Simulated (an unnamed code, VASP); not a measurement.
## One calculation of PbSe, two programs

```xyz
2
Lattice="3.8073 -2.1983 -0.0198 3.8073 2.1983 -0.0198 -2.5194 0.0000 3.6037" Properties=species:S:1:pos:R:3 pbc="T T T"
Pb   -0.0132    0.0000    0.0050
Se    2.5327    0.0000    1.7771
```

Change from the starting cell: the structure that the rattled cell fell into.

Alike in both runs: functional PBE; k mesh 10 × 10 × 10; occupations gaussian, width 0.02 eV; no spin polarisation.

The unnamed code relaxed the structure, and its values are those at the end. VASP's run is a single point on that final structure, the one shown.

|  | VASP | unnamed code |
| --- | --- | --- |
| version | VASP 6.6.1 | unnamed code |
| potentials or method | VASP PAW PBE potentials, release 64 (Pb_d, Se) | scalar-relativistic, plane waves, PAW |
| plane-wave cutoff (eV) | 520 | 420 |
| valence electrons in the cell | 20 | 30 |

VASP gave:

- gap on the k mesh at the Fermi level (eV): 0.44
- least direct gap on the mesh (eV): 0.44
- pressure (GPa): 0.0

Q: Estimate the unnamed code's values.

A: gap on the k mesh at the Fermi level (eV): 0.43; least direct gap on the mesh (eV): 0.43; pressure (GPa): 0.0.

VASP's potentials hold 20 valence electrons a cell and the unnamed code's 30, so a difference there can come from the potentials and not from the codes.

Neither program's run includes spin-orbit coupling.

Cost of the runs:

- unnamed code: 5.9 min of wall time on 1 thread of an Arm Neoverse N1, started by `dft run input.yaml --threads 1 --pin off --max-ram 2560MiB --backend cpu --events-out ev --progress --plain --runs-dir out`.

Each time is that of a single run on a host shared with other jobs, which can slow it. The unnamed code's time covers its whole relaxation, of 6 steps. The unnamed code was a development build.
